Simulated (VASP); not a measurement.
Runs of VASP 6.6.1 on CsCl. The structure is that of space group Pm-3m (No. 221), or close to it. The cells are those of the table. 

```csv
task,level,cell,k mesh,cutoff (eV),grid for exact exchange (PRECFOCK),share of exact exchange,screening parameter,gap on the mesh (eV),pressure (GPa)
relaxation of the atoms,r2SCAN,"atoms relaxed from a = 4.112 Å, 2 atoms",8 × 8 × 8,500,-,-,-,(b),0.4
relaxation of the atoms,r2SCAN,"atoms relaxed from a = 4.140 Å, 2 atoms",8 × 8 × 8,500,-,-,-,5.91,0.0
single point,HSE06,"a = 4.140 Å, 2 atoms",6 × 6 × 6,400,Normal,0.25,0.2079 1/Å,(a),0.4
relaxation of the atoms,r2SCAN,"atoms relaxed from a = 4.055 Å, 2 atoms",8 × 8 × 8,500,-,-,-,5.84,1.4
relaxation of the atoms,r2SCAN,"atoms relaxed from a = 4.084 Å, 2 atoms",8 × 8 × 8,500,-,-,-,5.87,0.9
```

Alike in all rows: potentials or basis VASP PAW PBE potentials, release 64 (Cs_sv, Cl); no spin polarisation; smearing fermi-dirac 0.02 eV.

Problem. Estimate the missing entries.

Solution. (a) 6.52; (b) 5.89.

Caveats: the PAW data sets were made with another functional, which shifts forces and pressure a little; spin-orbit coupling is left out, which moves the levels of the heavy elements; the relaxation stopped at its first step, so nothing moved (at least some runs).

A k mesh can miss the band edges, and the runs leave out spin-orbit coupling on Cs.

Wall time of the runs with 2 atoms in the input: r2SCAN relaxation (4 runs), 47 to 51 s each on one MPI rank of AMD EPYC 9R45 (Zen 5); HSE06 single point, 33 min on one MPI rank of Intel Xeon Platinum 8259CL (Skylake/Cascade Lake). Launch command: `mpirun -np 1 vasp_std > vasp.out`. This isn't a like-for-like benchmark. The hosts were shared with other jobs.
